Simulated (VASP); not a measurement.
Input of a VASP 6.6.1 run:

The input INCAR:

```
PREC = Accurate ; ENCUT = 520
EDIFF = 1E-7 ; ISMEAR = 0
SIGMA = 0.05 ; LREAL = False
LASPH = True ; NELM = 150
ALGO = Normal ; ISIF = 2
LWAVE = False ; LCHARG = False
ISPIN = 2 ; MAGMOM = 5 5 0 0 0 0
LORBIT = 11 ; NUPDOWN = 10.0
LMAXMIX = 4 ; LDAU = True
LDAUTYPE = 2 ; LDAUL = 2 -1
LDAUU = 5.9 0 ; LDAUJ = 0 0
LDAUPRINT = 1 ; GGA = PE
NBANDS = 38
```

The input KPOINTS:

```
Automatic mesh
0
Gamma
  5 5 8
```

POSCAR

```
MnO2
1.0
    4.4000000000      0.0000000000      0.0000000000
    0.0000000000      4.4000000000      0.0000000000
    0.0000000000      0.0000000000      2.8700000000
Mn O
2 4
Direct
    0.0000000000      0.0000000000      0.0000000000
    0.5000000000      0.5000000000      0.5000000000
    0.3030000000      0.3030000000      0.0000000000
    0.1970000000      0.8030000000      0.5000000000
    0.6970000000      0.6970000000      0.0000000000
    0.8030000000      0.1970000000      0.5000000000
```

Potentials or basis: VASP PAW PBE potentials, release 64 (Mn_pv, O).

Command:

```bash
$ cat potpaw_PBE.64/Mn_pv/POTCAR potpaw_PBE.64/O/POTCAR > POTCAR
$ mpirun -np 1 vasp_std > vasp.out
```

Question: Estimate the pressure.

Answer: 57.0 GPa.

Question: What does it give for the largest force?

Answer: 0.631 eV/Å.

Eigenvalues of the final occupation matrices:
```
    site  spin  trace               eigenvalues
site 1 d     1   4.49  0.72 0.87 0.96 0.96 0.97
site 1 d     2   0.57  0.04 0.05 0.05 0.21 0.22
site 2 d     1   4.49  0.72 0.87 0.96 0.96 0.97
site 2 d     2   0.57  0.04 0.05 0.05 0.21 0.22
```

Caveat: the stress differs along the axes, from 54 to 64 GPa; the total moment is fixed, so each spin has its own Fermi level and the state may be an excited one; the run started ferromagnetic, and an antiferromagnetic order may lie lower in energy. The state reached can hang on the start; a lower one may exist.

Run time: the PBE+U single point behind this (6 atoms in its input) needed 2.1 min of wall time on one MPI rank of AMD EPYC 9R45 (Zen 5). The host was shared with other jobs, which can slow a run.
